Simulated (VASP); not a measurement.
Here is a VASP 6.6.1 calculation.

File INCAR:

```
ALGO     = Normal         # electronic algorithm
EDIFF    = 1E-6           # SCF threshold, eV
ENCUT    = 600            # plane-wave cutoff, eV
GGA      = PE             # functional
GGA_COMPAT= False        
ISIF     = 2              # what is computed and relaxed
ISMEAR   = 0              # smearing method
LASPH    = True           # aspherical terms in the spheres
LCHARG   = False          # write CHGCAR
LMAXMIX  = 6              # l up to which the mixer works
LREAL    = False          # projectors in reciprocal space
LWAVE    = False          # write WAVECAR
NBANDS   = 27             # bands
NELM     = 200            # most SCF steps
PREC     = Accurate       # precision mode
SIGMA    = 0.1            # smearing width, eV
```

The input KPOINTS:

```
k-points
0
Gamma
  8 8 10
```

File POSCAR:

```
Tb2GeO
1.0
    4.6837987031      0.0000000000      0.0000000000
    0.0000000000      4.6837987031      0.0000000000
    0.0000000000      0.0000000000      3.8964590146
Tb Ge O
2 1 1
Direct
    0.5000000000      0.0000000000      0.5000000000
    0.0000000000      0.5000000000      0.5000000000
    0.5000000000      0.5000000000      0.0000000000
    0.0000000000      0.0000000000      0.5000000000
```

Potentials or basis: VASP PAW PBE potentials, release 64 (Tb_3, Ge_d, O), 4f in core.

Command:

```sh
$ cat potpaw_PBE.64/Tb_3/POTCAR potpaw_PBE.64/Ge_d/POTCAR potpaw_PBE.64/O/POTCAR > POTCAR
$ mpirun -np 1 vasp_std > vasp.out
```

**Question.** What does it give for the pressure?

**Answer.** 0.4 GPa.

**Question.** Predict the band gap on the k mesh.

**Answer.** Zero (bands 19 and 20 overlap by 0.69 eV).

Stress tensor (GPa, compression positive):
```
0.53 0.00 0.00
0.00 0.53 0.00
0.00 0.00 0.21
```

Caveat: spin-orbit coupling is left out, which moves the levels of the heavy elements; the 4f electrons are frozen in the core, so they carry no moment and show no levels; the run has no spin polarisation. Spin polarisation is off, so any magnetic state and its effect on volume and gap are missing.

The PBE single point behind this (4 atoms in its input) took 1.7 min of wall time on one MPI rank of Intel Xeon 6975P-C (Granite Rapids). The host was shared, so the time is rough.
